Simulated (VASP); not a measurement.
SnBi2O5, 8 atoms in the cell. Symmetry: P4/mmm, No. 123, tetragonal system. The conventional cell has a = 4.604 Å, b = 4.604 Å, c = 6.182 Å, α = 90.00°, β = 90.00°, γ = 90.00°. Within 3.1 Å of Sn (site symmetry 4/mmm) lie 6 O at 2.30 to 3.09 Å. Within 3.1 Å of Bi (site symmetry 4/mmm) lie 4 O at 2.30 Å and 2 Bi at 3.09 Å. Within 3.1 Å of Bi (site symmetry 4/mmm) lie 4 O at 2.30 Å and 2 Bi at 3.09 Å. O (site symmetry mmm) has 2 Sn at 2.30 Å and 2 Bi at 2.30 Å and 2 O at 3.09 Å within 3.1 Å. Within 3.1 Å of O (site symmetry mmm) lie 2 Bi at 2.30 Å and 4 O at 2.30 to 3.09 Å. Within 3.1 Å of O (site symmetry 4/mmm) lie 4 O at 2.30 Å and 2 Sn at 3.09 Å. The cell was generated, and may not be a known phase.

| Item | Value |
| --- | --- |
| Program | VASP 6.6.1 |
| Task | single point |
| Functional | PBE |
| Potentials or basis | VASP PAW PBE potentials, release 64 (Sn_d, Bi_d, O) |
| Cutoff | 600 eV |
| k mesh | 2 × 2 × 3 |
| Occupations | gaussian, width 0.15 eV |
| Spin | no spin polarisation |
| Dipole correction | no |
| Further INCAR settings | ALGO = Normal; EDIFF = 1e-06; NBANDS = 47 |

Potentials or basis: VASP PAW PBE potentials, release 64 (Sn_d, Bi_d, O).

Launch:

```console
$ cat potpaw_PBE.64/Sn_d/POTCAR potpaw_PBE.64/Bi_d/POTCAR potpaw_PBE.64/O/POTCAR > POTCAR
$ mpirun -np 1 vasp_std > vasp.out
```

Hardware: 1 thread of Intel Xeon 8481C, on a shared host.

**Question.** Estimate the wall time of this run.

**Answer.** Wall time 62 s on 1 thread of Intel Xeon 8481C (shared host), peak memory 0.28 GiB. Counts: scf iterations 17, k points 6.
